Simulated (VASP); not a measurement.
# Cu (R-3m) in VASP: single point with PBE

Aim: the single point of Cu with PBE.

All numbers are computed with VASP 6.6.1; they aren't measurements. Logs are shortened: lines on timing, memory, paths and dates and some standing lists are left out, and cuts for length are marked.

## (1) The cell of the first run

The structure is trigonal, space group R-3m (No. 166). Conventional cell: a = 5.984 Å, b = 5.984 Å, c = 18.175 Å, α = 90.00°, β = 90.00°, γ = 120.00°. Cu (site symmetry m) has 6 Cu at 2.36 to 2.53 Å within 3.1 Å. Cu (site symmetry m) has 7 Cu at 2.40 to 2.53 Å within 3.2 Å.

## (2) Single point, PBE

INCAR

```
PREC = Accurate
ENCUT = 520
EDIFF = 1E-6
ISMEAR = 0
SIGMA = 0.1
LREAL = F
LASPH = T
NELM = 100
ALGO = Fast
ISIF = 2
LWAVE = F
LCHARG = T
GGA = PE
LELF = T
LVHAR = T
NBANDS = 78
```

KPOINTS

```
Automatic mesh
0
Gamma
  9 9 9
```

POSCAR

```
Cu
1.0
    2.9920074178      1.7274362881      6.0582170955
   -2.9920074178      1.7274362881      6.0582170955
    0.0000000000     -3.4548725762      6.0582170955
Cu
12
Direct
    0.0927416390      0.5019038582      0.0927416390
    0.0927416390      0.0927416390      0.5019038582
    0.5019038582      0.0927416390      0.0927416390
    0.9072583610      0.4980961418      0.9072583610
    0.4980961418      0.9072583610      0.9072583610
    0.9072583610      0.9072583610      0.4980961418
    0.2335506979      0.6385642643      0.2335506979
    0.2335506979      0.2335506979      0.6385642643
    0.6385642643      0.2335506979      0.2335506979
    0.7664493021      0.3614357357      0.7664493021
    0.3614357357      0.7664493021      0.7664493021
    0.7664493021      0.7664493021      0.3614357357
```

Potentials or basis: VASP PAW PBE potentials, release 64 (Cu).

On the command line:

```
$ cat potpaw_PBE.64/Cu/POTCAR > POTCAR
$ mpirun -np 1 vasp_std > vasp.out
```

OUTCAR:

```text
PREC = Accurate
   ENCUT = 520
   EDIFF = 1E-6
   ISMEAR = 0
   LREAL = F
   LASPH = T
   NELM = 100
   ISIF = 2
   GGA = PE

 ion  position               nearest neighbor table
   1  0.093  0.502  0.093-   4 2.36  12 2.40  11 2.40   3 2.45   2 2.45   7 2.53
   2  0.093  0.093  0.502-   6 2.36  10 2.40  11 2.40   3 2.45   1 2.45   8 2.53
   3  0.502  0.093  0.093-   5 2.36  12 2.40  10 2.40   1 2.45   2 2.45   9 2.53
   4  0.907  0.498  0.907-   1 2.36   8 2.40   9 2.40   5 2.45   6 2.45  10 2.53
   5  0.498  0.907  0.907-   3 2.36   8 2.40   7 2.40   4 2.45   6 2.45  11 2.53
   6  0.907  0.907  0.498-   2 2.36   7 2.40   9 2.40   4 2.45   5 2.45  12 2.53
   7  0.234  0.639  0.234-   6 2.40   5 2.40  12 2.42  11 2.42   9 2.42   8 2.42   1 2.53
   8  0.234  0.234  0.639-   4 2.40   5 2.40  10 2.42  11 2.42   7 2.42   9 2.42   2 2.53
   9  0.639  0.234  0.234-   6 2.40   4 2.40  12 2.42  10 2.42   7 2.42   8 2.42   3 2.53
  10  0.766  0.361  0.766-   2 2.40   3 2.40   8 2.42   9 2.42  11 2.42  12 2.42   4 2.53
  11  0.361  0.766  0.766-   2 2.40   1 2.40   8 2.42   7 2.42  10 2.42  12 2.42   5 2.53
  12  0.766  0.766  0.361-   1 2.40   3 2.40   7 2.42   9 2.42  10 2.42  11 2.42   6 2.53

  LATTYP: Found a trigonal (rhomboedric) cell.
 ALAT       =     6.9741048812
 COS(alpha) =     0.6318893530

  Lattice vectors:

 A1 = (   2.9920074178,   1.7274362881,   6.0582170955)
 A2 = (  -2.9920074178,   1.7274362881,   6.0582170955)
 A3 = (   0.0000000000,  -3.4548725762,   6.0582170955)

Analysis of symmetry for initial positions (statically):
=====================================================================
 Subroutine PRICEL returns:
 Original cell was already a primitive cell.

 Routine SETGRP: Setting up the symmetry group for a
 trigonal (rhombohedral) supercell.

 Subroutine GETGRP returns: Found 12 space group operations
 (whereof 12 operations were pure point group operations)
 out of a pool of 12 trial point group operations.

The static configuration has the point symmetry D_3d.

Analysis of symmetry for dynamics (positions and initial velocities):
=====================================================================
 Subroutine PRICEL returns:
 Original cell was already a primitive cell.

 Routine SETGRP: Setting up the symmetry group for a
 trigonal (rhombohedral) supercell.

 Subroutine GETGRP returns: Found 12 space group operations
 (whereof 12 operations were pure point group operations)
 out of a pool of 12 trial point group operations.

The dynamic configuration has the point symmetry D_3d.

 Subroutine INISYM returns: Found 12 space group operations
 (whereof 12 operations are pure point group operations),
 and found     1 'primitive' translations

----------------------------------------------------------------------------------------

                                     Primitive cell

  volume of cell :     187.8714

  direct lattice vectors                    reciprocal lattice vectors
     2.992007418  1.727436288  6.058217095     0.167111885  0.096482092  0.055021688
    -2.992007418  1.727436288  6.058217095    -0.167111885  0.096482092  0.055021688
     0.000000000 -3.454872576  6.058217095     0.000000000 -0.192964184  0.055021688

  length of vectors
     6.974104881  6.974104881  6.974104881     0.200655332  0.200655332  0.200655332

  position of ions in fractional coordinates (direct lattice)
     0.092741639  0.501903858  0.092741639
     0.092741639  0.092741639  0.501903858
     0.501903858  0.092741639  0.092741639
     0.907258361  0.498096142  0.907258361
     0.498096142  0.907258361  0.907258361
     0.907258361  0.907258361  0.498096142
     0.233550698  0.638564264  0.233550698
     0.233550698  0.233550698  0.638564264
     0.638564264  0.233550698  0.233550698
     0.766449302  0.361435736  0.766449302
     0.361435736  0.766449302  0.766449302
     0.766449302  0.766449302  0.361435736

  ion indices of the primitive-cell ions
   primitive index   ion index
                 1           1
                 2           2
                 3           3
                 4           4
                 5           5
                 6           6
                 7           7
                 8           8
                 9           9
                10          10
                11          11
                12          12

----------------------------------------------------------------------------------------

 KPOINTS: Automatic mesh

Automatic generation of k-mesh.
 Grid dimensions read from file:
 generate k-points for:    9    9    9

 Generating k-lattice:

  Cartesian coordinates                     Fractional coordinates (reciprocal lattice)
     0.018567987  0.010720232  0.006113521     0.111111111  0.000000000  0.000000000
    -0.018567987  0.010720232  0.006113521     0.000000000  0.111111111  0.000000000
     0.000000000 -0.021440465  0.006113521     0.000000000  0.000000000  0.111111111

  Length of vectors
     0.022295037  0.022295037  0.022295037

  Shift w.r.t. Gamma in fractional coordinates (k-lattice)
     0.000000000  0.000000000  0.000000000

 Subroutine IBZKPT returns following result:
 ===========================================

 Found     85 irreducible k-points:

 Following reciprocal coordinates:
            Coordinates               Weight
  0.000000  0.000000  0.000000      1.000000
  0.111111 -0.000000 -0.000000      6.000000
  0.222222  0.000000  0.000000      6.000000
  0.333333  0.000000  0.000000      6.000000
  0.444444  0.000000  0.000000      6.000000
  0.111111  0.111111 -0.000000      6.000000
[... 16 lines left out ...]
 -0.333333  0.333333  0.000000      6.000000
  0.444444  0.444444  0.000000      6.000000
 [... further k-points ...]
   k-points           NKPTS =     85   k-points in BZ     NKDIM =     85   number of bands    NBANDS=     78
   number of dos      NEDOS =    301   number of ions     NIONS =     12
   total plane-waves  NPLWV = 157464
   dimension x,y,z NGX =    54 NGY =   54 NGZ =   54
   dimension x,y,z NGXF=   108 NGYF=  108 NGZF=  108
   ions per type =              12
   NGX,Y,Z   is equivalent  to a cutoff of  12.87, 12.87, 12.87 a.u.
   NGXF,Y,Z  is equivalent  to a cutoff of  25.74, 25.74, 25.74 a.u.
 SYSTEM =  unknown system
   PREC   = accura    normal or accurate (medium, high low for compatibility)
   ISTART =      0    job   : 0-new  1-cont  2-samecut
   ICHARG =      2    charge: 1-file 2-atom 10-const
   ISPIN  =      1    spin polarized calculation?
   LNONCOLLINEAR =      F non collinear calculations
   LSORBIT =      F    spin-orbit coupling
   LASPH  =      T    aspherical Exc in radial PAW
   ENCUT  =  520.0 eV  38.22 Ry    6.18 a.u.  12.97 12.97 12.97*2*pi/ulx,y,z
   NELM   =    100;   NELMIN=  2; NELMDL= -5     # of ELM steps
   EDIFF  = 0.1E-05   stopping-criterion for ELM
   LREAL  =      F    real-space projection
   EDIFFG = 0.1E-04   stopping-criterion for IOM
   NSW    =      0    number of steps for IOM
   IBRION =     -1    ionic relax: 0-MD 1-quasi-New 2-CG
   NFREE  =      0    steps in history (QN), initial steepest desc. (CG)
   ISIF   =      2    stress and relaxation
   ISYM   =      2    0-nonsym 1-usesym 2-fastsym
   POTIM  = 0.5000    time-step for ionic-motion
   TEBEG  =    0.0;   TEEND  =   0.0 temperature during run
   PSTRESS=    0.0 pullay stress
   NELECT =     132.0000    total number of electrons
   NUPDOWN=      -1.0000    fix difference up-down
   EMIN   =  10.00;   EMAX   =-10.00  energy-range for DOS
   EFERMI =   0.00;   METHOD = LEGACY
   ISMEAR =     0;   SIGMA  =   0.10  broadening in eV -4-tet -1-fermi 0-gaus
   EFERMI_NEDOS =   21; number of points for ismear=-14 and -15
   IALGO  =     68    algorithm
   IMIX   =      4    mixing-type and parameters
     AMIX     =   0.40;   BMIX     =  1.00
     AMIX_MAG =   1.60;   BMIX_MAG =  1.00
  volume/ion in A,a.u.               =      15.66       105.65
  Fermi-wavevector in a.u.,A,eV,Ry     =   1.455389  2.750287 28.819294  2.118158
  Thomas-Fermi vector in A             =   2.572430
   LORBIT       =      0    0 simple, 1 ext, 2 COOP (PROOUT), +10 PAW based schemes
   GGA     = PE    functional components
   LHFCALC =     F    Hartree Fock is set to
   AEXX    =    0.0000 exact exchange contribution
   IVDW    =     0    specifies the selected vdW correction
   LEPSILON=     F    determine dielectric tensor
   LRPA    =     F    only Hartree local field effects (RPA)
 non-spin polarized calculation
 RMM-DIIS sequential band-by-band and
 Gauss-broadening in eV      SIGMA  =   0.10
  energy-cutoff  :      520.00
  volume of cell :      187.87
 maximum number of plane-waves:      5082
 NGX is ok and might be reduce to    54

 number of electron     132.0000034 magnetization

 Free energy of the ion-electron system (eV)
  ---------------------------------------------------
  ext. energy  EPLUGINS =         0.00000000
  ---------------------------------------------------
  free energy    TOTEN  =       -38.04394785 eV

  energy without entropy =      -38.02551565  energy(sigma->0) =      -38.03473175

 E-fermi :   4.5489     XC(G=0): -10.9102

 val. band max:        4.5489056855   @ k =   0.4444   0.1111   0.0000
 cond. band min:       4.5537262155   @ k =  -0.2222   0.2222   0.2222
 fundamental gap:      0.0048205300
 Fermi energy:         4.5489321337

 k-point     1 :       0.0000    0.0000    0.0000
  band No.  band energies     occupation
      1      -3.2345      2.00000
      2       0.0039      2.00000
      3       0.3950      2.00000
      4       0.4268      2.00000
      5       0.4367      2.00000
      6       0.4367      2.00000
[... 70 lines left out ...]
     77       9.5228      0.00000
     78      11.9452      0.00000

 k-point     2 :       0.1111   -0.0000   -0.0000
  band No.  band energies     occupation
      1      -3.1602      2.00000
      2      -0.0050      2.00000
      3       0.2354      2.00000
      4       0.3890      2.00000
      5       0.4008      2.00000
      6       0.4562      2.00000
[... 70 lines left out ...]
     77       9.6206      0.00000
     78      11.7927      0.00000
[... 1699 lines left out ...]
     77      10.4169      0.00000
     78      10.6594      0.00000

 k-point    24 :       0.4444    0.4444    0.0000
  band No.  band energies     occupation
      1      -1.9672      2.00000
      2      -1.1938      2.00000
      3      -0.2228      2.00000
      4      -0.0823      2.00000
      5      -0.0636      2.00000
      6       0.4511      2.00000
[... 70 lines left out ...]
     77       9.4977      0.00000
     78      10.2674      0.00000

 [... further k-points ...]

------------------------ aborting loop because EDIFF is reached ----------------------------------------

  FORCE on cell =-STRESS in cart. coord.  units (eV):
  Direction    XX          YY          ZZ          XY          YZ          ZX
  --------------------------------------------------------------------------------------
  -------------------------------------------------------------------------------------
  Total        0.4359458      0.4359458      0.4644223     -0.0000000     -0.0000000      0.0000000
  in kB        3.7177682      3.7177682      3.9606173     -0.0000000     -0.0000000      0.0000000
  external PRESSURE =       3.7987179 kB  Pullay stress =       0.0000000 kB

 VOLUME and BASIS-vectors are now :
 -----------------------------------------------------------------------------
  energy-cutoff  :      520.00
  volume of cell :      187.87
      direct lattice vectors                 reciprocal lattice vectors
     2.992007418  1.727436288  6.058217095     0.167111885  0.096482092  0.055021688
    -2.992007418  1.727436288  6.058217095    -0.167111885  0.096482092  0.055021688
     0.000000000 -3.454872576  6.058217095     0.000000000 -0.192964184  0.055021688

 POSITION                                       TOTAL-FORCE (eV/Angst)
 -----------------------------------------------------------------------------------
     -1.22422      0.70680      4.16434        -0.001709      0.000987     -0.004556
      0.00000     -1.41360      4.16434         0.000000     -0.001974     -0.004556
      1.22422      0.70680      4.16434         0.001709      0.000987     -0.004556
      1.22422     -0.70680     14.01031         0.001709     -0.000987      0.004556
     -1.22422     -0.70680     14.01031        -0.001709     -0.000987      0.004556
      0.00000      1.41360     14.01031         0.000000      0.001974      0.004556
     -1.21180      0.69964      6.69836        -0.000088      0.000051      0.005373
      0.00000     -1.39927      6.69836         0.000000     -0.000102      0.005373
      1.21180      0.69964      6.69836         0.000088      0.000051      0.005373
      1.21180     -0.69964     11.47629         0.000088     -0.000051     -0.005373
     -1.21180     -0.69964     11.47629        -0.000088     -0.000051     -0.005373
      0.00000      1.39927     11.47629         0.000000      0.000102     -0.005373
 -----------------------------------------------------------------------------------
    total drift:                               -0.000000      0.000000     -0.000000

  FREE ENERGIE OF THE ION-ELECTRON SYSTEM (eV)
  ---------------------------------------------------
  free  energy   TOTEN  =       -38.0439478512 eV

  energy  without entropy=      -38.0255156535  energy(sigma->0) =      -38.03473175
```

It took 46 min on 1 thread of Oxide Virtual Turin-like, shared host; peak memory 0.91 GiB.

What came out:

```
Free energy            : -38.0439 eV
Pressure               : 0.4 GPa
Largest force          : 0.005 eV/Å
Band gap on the k mesh : zero (bands 66 and 67 overlap by 1.18 eV)
```

Forces in eV/Å, atoms in the order of the input:
```
Cu  -0.002  0.001 -0.005
Cu   0.000 -0.002 -0.005
Cu   0.002  0.001 -0.005
Cu   0.002 -0.001  0.005
Cu  -0.002 -0.001  0.005
Cu   0.000  0.002  0.005
Cu   0.000  0.000  0.005
Cu   0.000  0.000  0.005
Cu   0.000  0.000  0.005
Cu   0.000  0.000 -0.005
Cu   0.000  0.000 -0.005
Cu   0.000  0.000 -0.005
```

Levels at points of the mesh, in eV from the Fermi level:
| k point | band 63 | band 64 | band 65 | band 66 | band 67 | band 68 | band 69 | band 70 |
| --- | --- | --- | --- | --- | --- | --- | --- | --- |
| (0.00, 0.00, 0.00) | -0.80 | -0.25 | -0.25 | 0.15 | 0.15 | 0.15 | 0.37 | 1.29 |
